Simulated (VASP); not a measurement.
Na, 1 atom in the cell. Symmetry: Im-3m, No. 229, cubic system. Conventional cell: a = 2.336 Å, b = 2.336 Å, c = 2.336 Å, α = 90.00°, β = 90.00°, γ = 90.00°. Na (site symmetry m-3m) has 14 Na at 2.02 to 2.34 Å within 2.7 Å. 

* Program: VASP 6.6.1
* Task: relaxation of cell and atoms
* Functional: PBEsol
* Potentials or basis: VASP PAW PBE potentials, release 64 (Na_pv)
* Cutoff: 500 eV
* k mesh: 22 × 22 × 22
* Occupations: gaussian, width 0.1 eV
* Spin: no spin polarisation
* Target pressure: 400 GPa
* Dipole correction: no
* Further INCAR settings: ALGO = Normal; EDIFF = 1e-07; IBRION = 2; EDIFFG = -0.004; NSW = 70; ISIF = 3

Potentials or basis: VASP PAW PBE potentials, release 64 (Na_pv).

Run with:

```console
$ cat potpaw_PBE.64/Na_pv/POTCAR > POTCAR
$ mpirun -np 1 vasp_std > vasp.out
```

Hardware: 1 thread of Intel Xeon 8481C (shared host).

Problem. Estimate the wall time of this run.

Solution. Run time: 19 s on 1 thread of Intel Xeon 8481C, with other jobs on the host, peak memory 0.12 GiB. Counts: scf iterations 27, k points 328, ion steps 3.
